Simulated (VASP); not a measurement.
Set up this calculation in VASP 6.6.1, as the native input.

```
Task                   : single point
Functional             : PBE
Potentials or basis    : VASP PAW PBE potentials, release 64 (Hf_pv, B)
Cutoff                 : 500 eV
k mesh                 : 6 × 6 × 6
Occupations            : gaussian, width 0.1 eV
Spin                   : no spin polarisation
Dipole correction      : no
Further INCAR settings : ALGO = Normal; EDIFF = 1e-06; NBANDS = 15
```

The structure of HfB2 lies in POSCAR:

```
HfB2
1.0
    0.0000000000      2.7160810092      2.7160810092
    2.7160810092      0.0000000000      2.7160810092
    2.7160810092      2.7160810092      0.0000000000
Hf B
1 2
Direct
    0.0000000000      0.0000000000      0.0000000000
    0.2500000000      0.2500000000      0.2500000000
    0.7500000000      0.7500000000      0.7500000000
```

The cell was generated, and may not be a known phase.

The input as run:

INCAR

```
SYSTEM = HfB2
PREC = Accurate
ENCUT = 500
EDIFF = 1E-6
ISMEAR = 0
SIGMA = 0.1
LREAL = .FALSE.
LASPH = .TRUE.
NELM = 120
ALGO = Normal
ISIF = 2
LWAVE = .FALSE.
LCHARG = .FALSE.
GGA = PE
NBANDS = 15
GGA_COMPAT = .FALSE.
```

KPOINTS

```
Automatic mesh
0
G
  6 6 6
  0 0 0
```

Potentials or basis: VASP PAW PBE potentials, release 64 (Hf_pv, B).

Command:

```bash
$ cat potpaw_PBE.64/Hf_pv/POTCAR potpaw_PBE.64/B/POTCAR > POTCAR
$ mpirun -np 1 vasp_std > vasp.out
```

Results of the run:

| Item | Value |
| --- | --- |
| Pressure | 0.7 GPa |
| Band gap on the k mesh | zero (bands 8 and 9 overlap by 1.25 eV) |

Caveat: spin-orbit coupling is left out, which moves the levels of the heavy elements.

Wall time 9.4 s on 1 thread of Intel Xeon 8481C, with other jobs on the host, peak memory 0.16 GiB.
